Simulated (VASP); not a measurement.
A run of VASP 6.6.1:

The input INCAR:

```
SYSTEM = ZrO2
PREC     = Accurate       ! precision mode
ENCUT    = 600            ! plane-wave cutoff, eV
EDIFF    = 1E-6           ! SCF threshold, eV
ISMEAR   = -1             ! smearing method
SIGMA    = 0.05           ! smearing width, eV
LREAL    = .FALSE.        ! projectors in reciprocal space
LASPH    = .TRUE.         ! aspherical terms in the spheres
NELM     = 120            ! most SCF steps
ALGO     = Normal         ! electronic algorithm
ISIF     = 2              ! what is computed and relaxed
LWAVE    = .FALSE.        ! write WAVECAR
LCHARG   = .FALSE.        ! write CHGCAR
NBANDS   = 60             ! bands
GGA_COMPAT= .FALSE.
```

The input KPOINTS:

```
Automatic mesh
0
G
  5 5 5
  0 0 0
```

File POSCAR:

```
ZrO2
1.0
    5.1487000000      0.0000000000      0.0000000000
    0.0000000000      5.2023000000      0.0000000000
   -0.8477618041      0.0000000000      5.2551587544
Zr O
4 8
Direct
    0.2762000000      0.4603000000      0.7090000000
    0.7238000000      0.9603000000      0.7910000000
    0.7238000000      0.5397000000      0.2910000000
    0.2762000000      0.0397000000      0.2090000000
    0.0694000000      0.1685000000      0.8463000000
    0.9306000000      0.6685000000      0.6537000000
    0.9306000000      0.8315000000      0.1537000000
    0.0694000000      0.3315000000      0.3463000000
    0.4490000000      0.7441000000      0.9792000000
    0.5510000000      0.2441000000      0.5208000000
    0.5510000000      0.2559000000      0.0208000000
    0.4490000000      0.7559000000      0.4792000000
```

Potentials or basis: VASP PAW LDA potentials, release 64 (Zr_sv, O).

Launch:

```bash
$ cat potpaw_LDA.64/Zr_sv/POTCAR potpaw_LDA.64/O/POTCAR > POTCAR
$ mpirun -np 1 vasp_std > vasp.out
```

Hardware: 1 thread of AMD EPYC 7571, on a shared host.

Estimate the wall time of this run.

Wall time 13 min on 1 thread of AMD EPYC 7571, on a shared host, peak memory 0.38 GiB. Counts: scf iterations 15, k points 39.
